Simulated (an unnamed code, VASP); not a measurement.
Ca in VASP and in the unnamed code

INCAR

```
SYSTEM = Ca
PREC = Accurate ; ENCUT = 520
EDIFF = 1E-6 ; ISMEAR = 0
SIGMA = 0.15 ; LREAL = .FALSE.
LASPH = .TRUE. ; NELM = 60
ALGO = Fast ; ISIF = 2
LWAVE = .FALSE. ; LCHARG = .FALSE.
GGA = PS ; NBANDS = 11
```

File KPOINTS:

```
regular mesh
0
G
  18 18 18
  0 0 0
```

The input POSCAR:

```
Ca
1.0
    3.4472033558      0.0000000000      0.0000000000
    0.0000000000      3.4816753894      0.0000000000
    0.0000000000      0.0000000000      3.4472033558
Ca
1
Direct
    0.0000000000      0.0000000000      0.0000000000
```

Input for the unnamed code:

```yaml
crystal:
  lattice:
    - [3.4472033558, 0.0, 0.0]
    - [0.0, 3.4816753894, 0.0]
    - [0.0, 0.0, 3.4472033558]
  atoms:
    - { symbol: Ca, position: [0.0, 0.0, 0.0] }
basis:
  ecutwfc: 420
kpoints:
  mp_grid: { grid: [18, 18, 18] }
hamiltonian:
  xc: pbesol
scf:
  occupations: { method: gaussian, width: 0.15 }
output:
  forces: true
  stress: true
  eigenvalues: true
```

Change from the starting cell: strain +0.0100 x Voigt [0, 1, 0, 0, 0, 0], atoms carried along.

Alike in both runs: task single point; functional PBEsol; k mesh 18 × 18 × 18; occupations gaussian, width 0.15 eV; no spin polarisation.

|  | VASP | unnamed code |
| --- | --- | --- |
| version | VASP 6.6.1 | unnamed code |
| potentials or method | VASP PAW PBE potentials, release 64 (Ca_sv) | scalar-relativistic, plane waves, PAW |
| plane-wave cutoff (eV) | 520 | 420 |
| valence electrons in the cell | 10 | 10 |

|  | VASP | unnamed code | unnamed code less VASP |
| --- | --- | --- | --- |
| gap on the k mesh at the Fermi level (eV) | none | none | - |
| pressure (GPa) | 0.0 | 0.0 | 0.00 |
| traceless stress, the component that is largest in VASP (GPa) | -0.39 | -0.39 | +0.001 |

VASP's potentials were made for PBE, not for PBEsol. A gap of «none» marks a metal or a gap that the smearing closes.
